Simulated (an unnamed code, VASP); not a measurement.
## Two plane-wave programs on TiB

```
CELL_PARAMETERS angstrom
0.00000 2.20605 2.10100
2.20605 0.00000 2.10100
2.20605 2.20605 0.00000
ATOMIC_POSITIONS crystal
Ti 0.75000 0.75000 0.75000
B 0.00000 0.00000 0.00000
```

Change from the starting cell: strain +0.050 along x and y, +0.000 along z, atoms carried along.

Alike in both runs: task single point; functional r2SCAN; k mesh 20 × 20 × 20; occupations gaussian, width 0.15 eV; no spin polarisation.

```csv
,VASP,unnamed code
version,VASP 6.6.1,unnamed code
potentials or method,"VASP PAW PBE potentials, release 64 (Ti_sv, B)","scalar-relativistic, plane waves, PAW"
plane-wave cutoff (eV),520,500
valence electrons in the cell,15,15
```

The unnamed code gave:

```
gap on the k mesh at the Fermi level (eV)                     : none
pressure (GPa)                                                : 82.4
traceless stress, the component that is largest in VASP (GPa) : -6.78
```

Problem. What did VASP give for the same quantities?

Solution. gap on the k mesh at the Fermi level (eV): none; pressure (GPa): 83.2; traceless stress, the component that is largest in VASP (GPa): -6.80.

VASP's potentials were made for PBE, not for r2SCAN. A gap of «none» marks a metal or a gap that the smearing closes. Both programs put the cell under a high pressure, so it lies far from rest at this level.

Noted on VASP's run: the cell as given lies far from equilibrium.

How long it took:

- unnamed code: 15 s of wall time on 1 thread of an Intel Xeon 6975P-C (Granite Rapids), started by `dft run input.yaml --threads 1 --pin off --max-ram 2560MiB --backend cpu --events-out ev --progress --plain --runs-dir out`.

Each run was timed once on a shared host, so it is rough. A time includes anything else that the run computed. The unnamed code was a development build.
